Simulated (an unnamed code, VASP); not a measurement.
Zr: VASP beside the unnamed code

```
Zr
1.0
     3.14358    0.00000    0.00000
    -1.57179    2.72242    0.00000
     0.00000    0.00000   18.54670
Zr
2
Cartesian
  2.3577 0.4537 8.0000
  -0.7859 2.2687 10.5467
```

Alike in both runs: task single point; functional LDA; k mesh 15 × 15 × 1; occupations fermi-dirac, width 0.1 eV; collinear spin.

|  | VASP | unnamed code |
| --- | --- | --- |
| version | VASP 6.6.1 | unnamed code |
| potentials or method | VASP PAW LDA potentials, release 64 (Zr_sv) | PAW with the unnamed code's default frozen-core files, scalar-relativistic |
| plane-wave cutoff (eV) | 520 | 420 |
| valence electrons in the cell | 24 | 24 |

The unnamed code gave:

| Quantity | Value |
| --- | --- |
| gap on the k mesh at the Fermi level (eV) | none |
| rms of the force components (eV/Å) | 0.466 |

Question: Which values does VASP return?

Answer: gap on the k mesh at the Fermi level (eV): none; rms of the force components (eV/Å): 0.459.

LDA's correlation is that of Perdew and Zunger in VASP and of Perdew and Wang (1992) in the unnamed code. Atom by atom the forces differ by 0.007 eV/Å (rms over components). A gap of «none» marks a metal or a gap that the smearing closes. The unnamed code's warnings: no starting moments, stability check not made, xc potential rough in thin density.

How long it took:

|  | VASP | unnamed code |
| --- | --- | --- |
| wall time | not given | 13 s |
| run on | 1 core | 1 thread |
| processor | Intel Xeon 6975P-C (Granite Rapids) | Arm Neoverse V2 |
| launch command | `mpirun -np 1 vasp_std > vasp.out` | `dft run input.yaml --threads 1 --pin off --max-ram 3584MiB --backend cpu --events-out ev --progress --plain --runs-dir out` |

Each time is that of a single run on a host shared with other jobs, which can slow it. A time includes anything else that the run computed. The unnamed code was a development build. These times show the scale of the cost.
